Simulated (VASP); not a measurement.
Input of a VASP 6.6.1 run:

File INCAR:

```
PREC     = Accurate       # precision mode
ENCUT    = 600            # plane-wave cutoff, eV
EDIFF    = 1E-6           # SCF threshold, eV
ISMEAR   = 0              # smearing method
SIGMA    = 0.02           # smearing width, eV
LREAL    = False          # projectors in reciprocal space
LASPH    = True           # aspherical terms in the spheres
NELM     = 120            # most SCF steps
ALGO     = Normal         # electronic algorithm
ISIF     = 2              # what is computed and relaxed
LWAVE    = False          # write WAVECAR
LCHARG   = True           # write CHGCAR
LELF     = True           # ELF
LVHAR    = True         
NBANDS   = 24             # bands
GGA_COMPAT= False
```

KPOINTS

```
regular mesh
0
Gamma
  8 8 6
```

File POSCAR:

```
CaO
1.0
    3.3286108764      0.0000000000      0.0000000000
    0.0000000000      3.3286108764      0.0000000000
    0.0000000000      0.0000000000      4.7073666649
Ca O
2 2
Direct
    0.0000000000      0.0000000000      0.0000000000
    0.5000000000      0.5000000000      0.5000000000
    0.5000000000      0.5000000000      0.0000000000
    0.0000000000      0.0000000000      0.5000000000
```

Potentials or basis: VASP PAW LDA potentials, release 64 (Ca_sv, O).

Command:

```bash
$ cat potpaw_LDA.64/Ca_sv/POTCAR potpaw_LDA.64/O/POTCAR > POTCAR
$ mpirun -np 1 vasp_std > vasp.out
```

Question: Predict the pressure.

Answer: 0.9 GPa.

Question: Predict the band gap on the k mesh.

Answer: 3.42 eV.

A k mesh can miss the band edges.

Run time: the LDA single point behind this (4 atoms in its input) took 92 s of wall time on one MPI rank of Intel Xeon 8481C. The host was shared with other jobs.
